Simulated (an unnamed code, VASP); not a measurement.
## One calculation of Bi6Te, two programs

```
Bi Te
1.0
    -2.30133    4.04687   -0.15274
    -4.58505    0.01034   -0.00944
    -2.26665    0.85670   13.45279
Bi Te
6 1
Direct
  0.18079 0.12788 0.56547
  0.39724 0.43951 0.72247
  0.81755 0.87287 0.43486
  0.60293 0.56026 0.27777
  0.24831 0.30202 0.14631
  0.75254 0.69807 0.85334
  0.00064 0.99940 0.99978
```

Change from the starting cell: cell x1, atoms moved at random (sigma 0.1 Å) and cell strained at random (1.5 %), then relaxed without symmetry.

Alike in both runs: functional PBE; k mesh 6 × 6 × 6; occupations gaussian, width 0.2 eV; no spin polarisation.

The unnamed code relaxed the structure, and its values are those at the end. VASP's run is a single point on that final structure, the one shown.

|  | VASP | unnamed code |
| --- | --- | --- |
| version | VASP 6.6.1 | unnamed code |
| potentials or method | VASP PAW PBE potentials, release 64 (Bi_d, Te) | scalar-relativistic, plane waves, PAW |
| plane-wave cutoff (eV) | 520 | 420 |
| valence electrons in the cell | 96 | 106 |

VASP gave:

```
gap on the k mesh at the Fermi level (eV) : none
pressure (GPa)                            : 0.0
rms of the force components (eV/Å)        : 0.010
```

Task: Which values does the unnamed code return?

Result: gap on the k mesh at the Fermi level (eV): none; pressure (GPa): 0.0; rms of the force components (eV/Å): 0.009.

A gap of «none» marks a metal or a gap that the smearing closes. The functional is the same, so the differences come from potentials, cutoffs and numerics. VASP's potentials hold 96 valence electrons a cell and the unnamed code's 106, so a difference there can come from the potentials and not from the codes.

Neither program's run includes spin-orbit coupling.

Cost of the runs:

|  | unnamed code | VASP |
| --- | --- | --- |
| wall time | 8.6 min | not given |
| run on | 1 thread | 1 core |
| processor | AMD EPYC 9R45 (Zen 5) | virtual AMD Turin |
| launch command | `dft run input.yaml --threads 1 --pin off --max-ram 2560MiB --backend cpu --events-out ev --progress --plain --runs-dir out` | `mpirun -np 1 vasp_std > vasp.out` |

Each time is that of a single run on a host shared with other jobs, which can slow it. The unnamed code's time covers its whole relaxation, of 7 steps. The unnamed code was a development build.
